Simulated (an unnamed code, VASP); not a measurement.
**Two plane-wave programs on LiTaO3**

```
Li Ta O
1.0
     2.56948    1.48349    4.58829
    -2.56948    1.48349    4.58829
     0.00000   -2.96698    4.58829
Li Ta O
2 2 6
Direct
  0.71722 0.71722 0.71722
  0.21722 0.21722 0.21722
  0.00039 0.00039 0.00039
  0.50039 0.50039 0.50039
  0.27425 0.63489 0.88215
  0.63489 0.88215 0.27425
  0.88215 0.27425 0.63489
  0.38215 0.13489 0.77425
  0.77425 0.38215 0.13489
  0.13489 0.77425 0.38215
```

Alike in both runs: functional PBEsol; k mesh 6 × 6 × 6; occupations gaussian, width 0.02 eV; no spin polarisation.

The unnamed code relaxed the structure, and its values are those at the end. VASP's run is a single point on that final structure, the one shown.

|  | VASP | unnamed code |
| --- | --- | --- |
| version | VASP 6.6.1 | unnamed code |
| potentials or method | VASP PAW PBE potentials, release 64 (Li_sv, Ta_pv, O) | scalar-relativistic, plane waves, PAW |
| plane-wave cutoff (eV) | 750 | 420 |
| valence electrons in the cell | 64 | 68 |

The unnamed code gave:

```
gap on the k mesh at the Fermi level (eV) : 3.79
least direct gap on the mesh (eV)         : 3.82
pressure (GPa)                            : 0.0
rms of the force components (eV/Å)        : 0.000
```

Estimate VASP's values.

gap on the k mesh at the Fermi level (eV): 3.75; least direct gap on the mesh (eV): 3.77; pressure (GPa): 0.8; rms of the force components (eV/Å): 0.039.

VASP's potentials were made for PBE, not for PBEsol, and the unnamed code warns of the same on its side. VASP's potentials hold 64 valence electrons a cell and the unnamed code's 68, so a difference there can come from the potentials and not from the codes.

Neither program's run includes spin-orbit coupling.

How long it took:

|  | unnamed code | VASP |
| --- | --- | --- |
| wall time | 9 s | not given |
| run on | 8 threads | 1 core |
| processor | AMD EPYC 9R45 (Zen 5) | virtual AMD Turin |
| launch command | `dft run input.yaml --threads 8 --pin off --max-ram 22528MiB --backend cpu --events-out ev --progress --plain --runs-dir out` | `mpirun -np 1 vasp_std > vasp.out` |

Each time is that of a single run on a host shared with other jobs, which can slow it. The unnamed code's time covers its whole relaxation, of 10 steps. The unnamed code was a development build. These times show the scale of the cost.
